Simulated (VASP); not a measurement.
# Te (P1) in VASP: notebook

Runs on Te. Level: PBEsol. Tasks: single point.

All numbers are computed with VASP 6.6.1; they aren't measurements. Logs are shortened: lines on timing, memory, paths and dates and some standing lists are left out, and cuts for length are marked.

### 1 The cell of the first run

The typed cell holds 12 atoms: a = 8.943 Å, b = 8.943 Å, c = 5.949 Å, α = 90.00°, β = 90.00°, γ = 120.00°.

### 2 Single point, PBEsol

The input, INCAR:

```
ALGO = Normal
EDIFF = 1E-6
ENCUT = 520
GGA = PS
ISIF = 2
ISMEAR = -1
LASPH = T
LCHARG = F
LREAL = F
LWAVE = F
NBANDS = 48
NELM = 100
PREC = Accurate
SIGMA = 0.19
```

The input, KPOINTS:

```
k-points
0
Gamma
  3 3 2
```

The input, POSCAR:

```
Te
1.0
    8.9425154540      0.0000000000      0.0000000000
   -4.4712577270      7.7444455569      0.0000000000
    0.0000000000      0.0000000000      5.9487470213
Te
12
Direct
    0.1464275789      0.0065111181      0.3467012453
    0.0003078412      0.1145782475      0.6704040339
    0.3734254951      0.3647253995     -0.0006413115
    0.1262472556      0.4987923243      0.3579898409
    0.0288523497      0.6512643110      0.6600317657
    0.3370502515      0.8750325572     -0.0348693598
    0.6402759974      0.0096380044      0.3415465463
    0.5113220085      0.1487491895      0.6597688532
    0.8789219607      0.3747330882     -0.0098778784
    0.6353043265      0.5050911613      0.3315469616
    0.4932255395      0.6248984468      0.6410929875
    0.8401145942      0.8482138523     -0.0025218756
```

Potentials or basis: VASP PAW PBE potentials, release 64 (Te).

Started as:

```
$ cat potpaw_PBE.64/Te/POTCAR > POTCAR
$ mpirun -np 1 vasp_std > vasp.out
```

OUTCAR:

```text
EDIFF = 1E-6
   ENCUT = 520
   GGA = PS
   ISIF = 2
   ISMEAR = -1
   LASPH = T
   LREAL = F
   NELM = 100
   PREC = Accurate

 ion  position               nearest neighbor table
   1  0.146  0.007  0.347-   2 2.76  12 3.15   5 3.37   6 3.38   8 3.40   3 3.49
   2  0.000  0.115  0.670-   1 2.76  12 2.85   7 3.47   3 3.54   4 3.56   9 3.57
   3  0.373  0.365  0.999-  10 2.83  11 2.93   8 3.42   1 3.49   2 3.54   4 3.68
   4  0.126  0.499  0.358-   5 2.65   9 2.91  11 3.34   2 3.56   3 3.68
   5  0.029  0.651  0.660-   4 2.65   9 2.91   6 3.06   1 3.37  12 3.60  10 3.65
   6  0.337  0.875  0.965-   8 2.81   5 3.06   7 3.25   1 3.38
   7  0.640  0.010  0.342-   8 2.81   6 3.25  12 3.47   2 3.47  11 3.50   9 3.55
   8  0.511  0.149  0.660-   7 2.81   6 2.81   1 3.40  10 3.42   3 3.42   9 3.48
   9  0.879  0.375  0.990-   5 2.91   4 2.91   8 3.48   7 3.55   2 3.57  10 3.57
  10  0.635  0.505  0.332-  11 2.74   3 2.83  12 3.33   8 3.42   9 3.57   5 3.65
  11  0.493  0.625  0.641-  10 2.74   3 2.93   4 3.34  12 3.45   7 3.50
  12  0.840  0.848  0.997-   2 2.85   1 3.15  10 3.33  11 3.45   7 3.47   5 3.60

  LATTYP: Found a hexagonal cell.
 ALAT       =     8.9425154540
 C/A-ratio  =     0.6652207706

  Lattice vectors:

 A1 = (   8.9425154540,   0.0000000000,   0.0000000000)
 A2 = (  -4.4712577270,   7.7444455569,   0.0000000000)
 A3 = (   0.0000000000,   0.0000000000,   5.9487470213)

Analysis of symmetry for initial positions (statically):
=====================================================================
 Subroutine PRICEL returns:
 Original cell was already a primitive cell.

 Routine SETGRP: Setting up the symmetry group for a
 hexagonal supercell.

 Subroutine GETGRP returns: Found  1 space group operations
 (whereof  1 operations were pure point group operations)
 out of a pool of 24 trial point group operations.

The static configuration has the point symmetry C_1 .

Analysis of symmetry for dynamics (positions and initial velocities):
=====================================================================
 Subroutine PRICEL returns:
 Original cell was already a primitive cell.

 Routine SETGRP: Setting up the symmetry group for a
 hexagonal supercell.

 Subroutine GETGRP returns: Found  1 space group operations
 (whereof  1 operations were pure point group operations)
 out of a pool of 24 trial point group operations.

The dynamic configuration has the point symmetry C_1 .

 Subroutine INISYM returns: Found  1 space group operations
 (whereof  1 operations are pure point group operations),
 and found     1 'primitive' translations

----------------------------------------------------------------------------------------

                                     Primitive cell

  volume of cell :     411.9794

  direct lattice vectors                    reciprocal lattice vectors
     8.942515454  0.000000000  0.000000000     0.111825359  0.064562401  0.000000000
    -4.471257727  7.744445557  0.000000000     0.000000000  0.129124802  0.000000000
     0.000000000  0.000000000  5.948747021     0.000000000  0.000000000  0.168102627

  length of vectors
     8.942515454  8.942515454  5.948747021     0.129124802  0.129124802  0.168102627

  position of ions in fractional coordinates (direct lattice)
     0.146427579  0.006511118  0.346701245
     0.000307841  0.114578247  0.670404034
     0.373425495  0.364725400  0.999358689
     0.126247256  0.498792324  0.357989841
     0.028852350  0.651264311  0.660031766
     0.337050252  0.875032557  0.965130640
     0.640275997  0.009638004  0.341546546
     0.511322009  0.148749190  0.659768853
     0.878921961  0.374733088  0.990122122
     0.635304326  0.505091161  0.331546962
     0.493225540  0.624898447  0.641092988
     0.840114594  0.848213852  0.997478124

  ion indices of the primitive-cell ions
   primitive index   ion index
                 1           1
                 2           2
                 3           3
                 4           4
                 5           5
                 6           6
                 7           7
                 8           8
                 9           9
                10          10
                11          11
                12          12

----------------------------------------------------------------------------------------

 KPOINTS: k-points

Automatic generation of k-mesh.
 Grid dimensions read from file:
 generate k-points for:    3    3    2

 Generating k-lattice:

  Cartesian coordinates                     Fractional coordinates (reciprocal lattice)
     0.037275120  0.021520800  0.000000000     0.333333333 -0.000000000  0.000000000
     0.000000000  0.043041601  0.000000000     0.000000000  0.333333333  0.000000000
     0.000000000  0.000000000  0.084051313     0.000000000  0.000000000  0.500000000

  Length of vectors
     0.043041601  0.043041601  0.084051313

  Shift w.r.t. Gamma in fractional coordinates (k-lattice)
     0.000000000  0.000000000  0.000000000

 Subroutine IBZKPT returns following result:
 ===========================================

 Found     10 irreducible k-points:

 Following reciprocal coordinates:
            Coordinates               Weight
  0.000000  0.000000  0.000000      1.000000
  0.333333  0.000000  0.000000      2.000000
  0.000000  0.333333  0.000000      2.000000
 -0.333333  0.333333  0.000000      2.000000
  0.333333  0.333333  0.000000      2.000000
  0.000000  0.000000  0.500000      1.000000
  0.333333  0.000000  0.500000      2.000000
  0.000000  0.333333  0.500000      2.000000
 -0.333333  0.333333  0.500000      2.000000
  0.333333  0.333333  0.500000      2.000000
   k-points           NKPTS =     10   k-points in BZ     NKDIM =     10   number of bands    NBANDS=     48
   number of dos      NEDOS =    301   number of ions     NIONS =     12
   total plane-waves  NPLWV = 235200
   dimension x,y,z NGX =    70 NGY =   70 NGZ =   48
   dimension x,y,z NGXF=   140 NGYF=  140 NGZF=   96
   ions per type =              12
   NGX,Y,Z   is equivalent  to a cutoff of  13.01, 13.01, 13.41 a.u.
   NGXF,Y,Z  is equivalent  to a cutoff of  26.03, 26.03, 26.83 a.u.
 SYSTEM =  unknown system
   PREC   = accura    normal or accurate (medium, high low for compatibility)
   ISTART =      0    job   : 0-new  1-cont  2-samecut
   ICHARG =      2    charge: 1-file 2-atom 10-const
   ISPIN  =      1    spin polarized calculation?
   LNONCOLLINEAR =      F non collinear calculations
   LSORBIT =      F    spin-orbit coupling
   LASPH  =      T    aspherical Exc in radial PAW
   ENCUT  =  520.0 eV  38.22 Ry    6.18 a.u.  16.63 16.63 11.06*2*pi/ulx,y,z
   NELM   =    100;   NELMIN=  2; NELMDL= -5     # of ELM steps
   EDIFF  = 0.1E-05   stopping-criterion for ELM
   LREAL  =      F    real-space projection
   EDIFFG = 0.1E-04   stopping-criterion for IOM
   NSW    =      0    number of steps for IOM
   IBRION =     -1    ionic relax: 0-MD 1-quasi-New 2-CG
   NFREE  =      0    steps in history (QN), initial steepest desc. (CG)
   ISIF   =      2    stress and relaxation
   ISYM   =      2    0-nonsym 1-usesym 2-fastsym
   POTIM  = 0.5000    time-step for ionic-motion
   TEBEG  =    0.0;   TEEND  =   0.0 temperature during run
   PSTRESS=    0.0 pullay stress
   NELECT =      72.0000    total number of electrons
   NUPDOWN=      -1.0000    fix difference up-down
   EMIN   =  10.00;   EMAX   =-10.00  energy-range for DOS
   EFERMI =   0.00;   METHOD = LEGACY
   ISMEAR =    -1;   SIGMA  =   0.19  broadening in eV -4-tet -1-fermi 0-gaus
   EFERMI_NEDOS =   21; number of points for ismear=-14 and -15
   IALGO  =     38    algorithm
   IMIX   =      4    mixing-type and parameters
     AMIX     =   0.40;   BMIX     =  1.00
     AMIX_MAG =   1.60;   BMIX_MAG =  1.00
  volume/ion in A,a.u.               =      34.33       231.68
  Fermi-wavevector in a.u.,A,eV,Ry     =   0.915294  1.729654 11.398452  0.837763
  Thomas-Fermi vector in A             =   2.040019
   LORBIT       =      0    0 simple, 1 ext, 2 COOP (PROOUT), +10 PAW based schemes
   GGA     = PS    functional components
   LHFCALC =     F    Hartree Fock is set to
   AEXX    =    0.0000 exact exchange contribution
   IVDW    =     0    specifies the selected vdW correction
   LEPSILON=     F    determine dielectric tensor
   LRPA    =     F    only Hartree local field effects (RPA)
 non-spin polarized calculation
  energy-cutoff  :      520.00
  volume of cell :      411.98
 maximum number of plane-waves:     11194
 NGX is ok and might be reduce to    70

 number of electron      72.0000000 magnetization

 Free energy of the ion-electron system (eV)
  ---------------------------------------------------
  ext. energy  EPLUGINS =         0.00000000
  ---------------------------------------------------
  free energy    TOTEN  =       -41.57260971 eV

  energy without entropy =      -41.14036024  energy(sigma->0) =      -41.35648498

 E-fermi :   5.7566     XC(G=0):  -9.1678

 val. band max:        5.7094270154   @ k =   0.3333   0.3333   0.5000
 cond. band min:       5.8116736332   @ k =   0.3333   0.3333   0.5000
 fundamental gap:      0.1022466178
 Fermi energy:         5.7566135459

 k-point     1 :       0.0000    0.0000    0.0000
  band No.  band energies     occupation
      1      -8.0578      2.00000
      2      -7.2519      2.00000
      3      -6.9632      2.00000
      4      -6.7605      2.00000
      5      -5.5945      2.00000
      6      -5.3984      2.00000
[... 40 lines left out ...]
     47       8.7658      0.00000
     48       8.8240      0.00000
[... 457 lines left out ...]
     47       8.0804      0.00001
     48       8.3371      0.00000

------------------------ aborting loop because EDIFF is reached ----------------------------------------

  FORCE on cell =-STRESS in cart. coord.  units (eV):
  Direction    XX          YY          ZZ          XY          YZ          ZX
  --------------------------------------------------------------------------------------
  -------------------------------------------------------------------------------------
  Total       -1.2978779     -1.9040202      0.4947520     -2.0679458      1.4566211     -3.7770036
  in kB       -5.0474135     -7.4046854      1.9240777     -8.0421875      5.6647616    -14.6886691
  external PRESSURE =      -3.5093404 kB  Pullay stress =       0.0000000 kB

 VOLUME and BASIS-vectors are now :
 -----------------------------------------------------------------------------
  energy-cutoff  :      520.00
  volume of cell :      411.98
      direct lattice vectors                 reciprocal lattice vectors
     8.942515454  0.000000000  0.000000000     0.111825359  0.064562401  0.000000000
    -4.471257727  7.744445557  0.000000000     0.000000000  0.129124802  0.000000000
     0.000000000  0.000000000  5.948747021     0.000000000  0.000000000  0.168102627

 POSITION                                       TOTAL-FORCE (eV/Angst)
 -----------------------------------------------------------------------------------
      1.28032      0.05042      2.06244         0.021198     -0.261472     -0.491461
     -0.50956      0.88734      3.98806        -0.313826      0.371365      0.330450
      1.70858      2.82460      5.94493        -0.416614     -0.211959     -0.316893
     -1.10126      3.86287      2.12959         1.029972     -0.344920     -1.195450
     -2.65396      5.04368      3.92636        -1.225172      0.241617      0.697361
     -0.89842      6.77664      5.74132         0.814411     -0.011406      0.733788
      5.68258      0.07464      2.03177        -0.141012     -0.131469     -0.494617
      3.90741      1.15198      3.92480        -0.152423      0.077625     -0.117790
      6.18425      2.90210      5.88999        -0.286707     -0.192469      0.225065
      3.42283      3.91165      1.97229         0.620264     -0.092593     -0.244103
      1.61660      4.83949      3.81370        -0.300346      0.400651      0.758682
      3.72016      6.56895      5.93375         0.350256      0.155030      0.114969
 -----------------------------------------------------------------------------------
    total drift:                               -0.000046      0.000349      0.000000

  FREE ENERGIE OF THE ION-ELECTRON SYSTEM (eV)
  ---------------------------------------------------
  free  energy   TOTEN  =       -41.5726097069 eV

  energy  without entropy=      -41.1403602448  energy(sigma->0) =      -41.35648498
```

Wall time 5.9 min (1 thread of Intel Xeon 6975P-C (Granite Rapids), shared host); peak memory 0.56 GiB.

What came out:

- Free energy: -41.5726 eV
- Pressure: -0.4 GPa
- Largest force: 1.615 eV/Å
- Band gap on the k mesh: 0.10 eV

Forces in eV/Å, atoms in the order of the input:
```
Te   0.021 -0.261 -0.491
Te  -0.314  0.371  0.330
Te  -0.417 -0.212 -0.317
Te   1.030 -0.345 -1.195
Te  -1.225  0.242  0.697
Te   0.814 -0.011  0.734
Te  -0.141 -0.131 -0.495
Te  -0.152  0.078 -0.118
Te  -0.287 -0.192  0.225
Te   0.620 -0.093 -0.244
Te  -0.300  0.401  0.759
Te   0.350  0.155  0.115
```

Levels at points of the mesh, in eV from the valence-band top:
```csv
k point,band 34,band 35,band 36,band 37,band 38,band 39
"(0.00, 0.00, 0.00)",-0.78,-0.71,-0.62,0.50,0.55,0.73
"(0.00, 0.00, 0.50)",-0.46,-0.27,-0.12,0.26,0.29,0.36
```

Caveat: the k points lie up to 0.53 Å⁻¹ apart; the atoms stand as in a frame of molecular dynamics; the PAW data sets were made with another functional, which shifts forces and pressure a little; spin-orbit coupling is left out, which moves the levels of the heavy elements.

### 3 Single point, PBEsol

The input, INCAR:

```
SYSTEM = Te
PREC     = Accurate       ! precision mode
ENCUT    = 520            ! plane-wave cutoff, eV
EDIFF    = 1E-7           ! SCF threshold, eV
ISMEAR   = -1             ! smearing method
SIGMA    = 0.19           ! smearing width, eV
LREAL    = .FALSE.        ! projectors in reciprocal space
LASPH    = .TRUE.         ! aspherical terms in the spheres
NELM     = 80             ! most SCF steps
ALGO     = Normal         ! electronic algorithm
ISIF     = 2              ! what is computed and relaxed
LWAVE    = .FALSE.        ! write WAVECAR
LCHARG   = .TRUE.         ! write CHGCAR
GGA      = PS             ! functional
LELF     = .TRUE.         ! ELF
LVHAR    = .TRUE.       
NBANDS   = 48             ! bands
```

The input, KPOINTS:

```
Automatic mesh
0
G
  3 3 2
  0 0 0
```

The input, POSCAR:

```
Te
1.0
    8.9425154540      0.0000000000      0.0000000000
   -4.4712577270      7.7444455569      0.0000000000
    0.0000000000      0.0000000000      5.9487470213
Te
12
Direct
    0.1559706497      0.0079702284      0.3472497641
    0.0015332180      0.1052164411      0.6727934447
    0.3754230417      0.3582543101     -0.0038966189
    0.1247151826      0.4979291250      0.3608833915
    0.0332834601      0.6569272084      0.6520916062
    0.3210464748      0.8795022123     -0.0465541733
    0.6442400570      0.0118267989      0.3434116450
    0.5129274832      0.1586951565      0.6532241136
    0.8895183333      0.3823231732     -0.0145654202
    0.6376547155      0.5023490670      0.3312554716
    0.4919498588      0.6287157633      0.6349138712
    0.8301916704      0.8410015865      0.0032731262
```

Potentials or basis: VASP PAW PBE potentials, release 64 (Te).

Started as:

```
$ cat potpaw_PBE.64/Te/POTCAR > POTCAR
$ mpirun -np 1 vasp_std > vasp.out
```

It took 7.8 min on 1 thread of Intel Xeon 6975P-C (Granite Rapids), shared host; peak memory 0.54 GiB.

Results (log left out):

* Free energy: -41.1543 eV
* Pressure: -0.2 GPa
* Largest force: 2.018 eV/Å
* Band gap on the k mesh: 0.09 eV

Forces on the atoms (eV/Å):
```
Te  -0.071 -0.271 -0.481
Te  -0.404  0.464  0.417
Te  -0.554 -0.057 -0.386
Te   1.344 -0.518 -1.412
Te  -1.554  0.337  0.822
Te   1.108  0.105  0.743
Te  -0.202 -0.078 -0.397
Te   0.022 -0.100 -0.121
Te  -0.470 -0.354  0.228
Te   0.441  0.043 -0.178
Te  -0.094  0.226  0.776
Te   0.434  0.200 -0.010
```

Stress tensor (GPa, compression positive):
```
-0.45 -0.77 -1.37
-0.77 -0.54  0.82
-1.37  0.82  0.40
```

Levels at points of the mesh, in eV from the valence-band top:
```tsv
k point	band 34	band 35	band 36	band 37	band 38	band 39
(0.00, 0.00, 0.00)	-0.79	-0.62	-0.54	0.42	0.44	0.61
(0.00, 0.00, 0.50)	-0.55	-0.28	-0.20	0.19	0.25	0.33
```

Caveat: the k points lie up to 0.53 Å⁻¹ apart; the atoms stand as in a frame of molecular dynamics; the PAW data sets were made with another functional, which shifts forces and pressure a little; spin-orbit coupling is left out, which moves the levels of the heavy elements.
